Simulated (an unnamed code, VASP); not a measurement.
# Two plane-wave programs on Pt

The input POSCAR:

```
Pt
1.0
    0.0000000000      1.9504092773      1.9504092773
    1.9701103811     -0.0197011038      1.9701103811
    1.9701103811      1.9701103811     -0.0197011038
Pt
1
Direct
    0.0000000000      0.0000000000      0.0000000000
```

The input INCAR.step1:

```
PREC     = Accurate       # precision mode
ENCUT    = 550            # plane-wave cutoff, eV
ISMEAR   = 0              # smearing method
SIGMA    = 0.15           # smearing width, eV
LREAL    = F              # projectors in reciprocal space
LASPH    = T              # aspherical terms in the spheres
NELM     = 120            # most SCF steps
NBANDS   = 11             # bands
GGA      = PE             # functional
ALGO     = Normal         # electronic algorithm
EDIFF    = 1E-5           # SCF threshold, eV
LWAVE    = T              # write WAVECAR
LCHARG   = F              # write CHGCAR
GGA_COMPAT= F
```

The input INCAR.step2:

```
PREC     = Accurate       # precision mode
ENCUT    = 550            # plane-wave cutoff, eV
EDIFF    = 1E-6           # SCF threshold, eV
ISMEAR   = 0              # smearing method
SIGMA    = 0.15           # smearing width, eV
LREAL    = F              # projectors in reciprocal space
LASPH    = T              # aspherical terms in the spheres
NELM     = 120            # most SCF steps
ALGO     = Normal         # electronic algorithm
ISIF     = 2              # what is computed and relaxed
LWAVE    = F              # write WAVECAR
LCHARG   = F              # write CHGCAR
METAGGA  = R2SCAN         # meta-GGA
LMIXTAU  = T            
NBANDS   = 11             # bands
ISTART   = 1            
GGA_COMPAT= F
```

The input KPOINTS:

```
Automatic mesh
0
Gamma
  26 26 26
```

Input for the unnamed code:

```yaml
crystal:
  lattice:
    - [0.0, 1.9504092773, 1.9504092773]
    - [1.9701103811, -0.0197011038, 1.9701103811]
    - [1.9701103811, 1.9701103811, -0.0197011038]
  atoms:
    - { symbol: Pt, position: [0.0, 0.0, 0.0] }
basis:
  ecutwfc: 500
kpoints:
  mp_grid: { grid: [26, 26, 26] }
hamiltonian:
  xc: r2scan
scf:
  occupations: { method: gaussian, width: 0.15 }
output:
  forces: true
  stress: true
  eigenvalues: true
```

Change from the starting cell: strain -0.0200 x Voigt [0, 0, 0, 1, 0, 0], atoms carried along.

Alike in both runs: task single point; functional r2SCAN; k mesh 26 × 26 × 26; occupations gaussian, width 0.15 eV; no spin polarisation.

|  | VASP | unnamed code |
| --- | --- | --- |
| version | VASP 6.6.1 | unnamed code |
| potentials or method | VASP PAW PBE potentials, release 64 (Pt) | scalar-relativistic, plane waves, PAW |
| plane-wave cutoff (eV) | 550 | 500 |
| valence electrons in the cell | 10 | 18 |

```tsv
	VASP	unnamed code	unnamed code less VASP
gap on the k mesh at the Fermi level (eV)	none	none	-
pressure (GPa)	0.9	0.2	-0.72
traceless stress, the component that is largest in VASP (GPa)	1.28	1.22	-0.058
```

VASP's potentials were made for PBE, not for r2SCAN. A gap of «none» marks a metal or a gap that the smearing closes. VASP's potentials hold 10 valence electrons a cell and the unnamed code's 18, so a difference there can come from the potentials and not from the codes.

Spin-orbit coupling is off throughout.

Time and hardware:

- unnamed code: 50 s of wall time on 1 thread of an Arm Neoverse V2, started by `dft run input.yaml --threads 1 --pin off --max-ram 2560MiB --backend cpu --events-out ev --progress --plain --runs-dir out`.

Each run was timed once on a host shared with other jobs, which can slow it. A time includes anything else that the run computed. The unnamed code was a development build. These times show the scale of the cost.
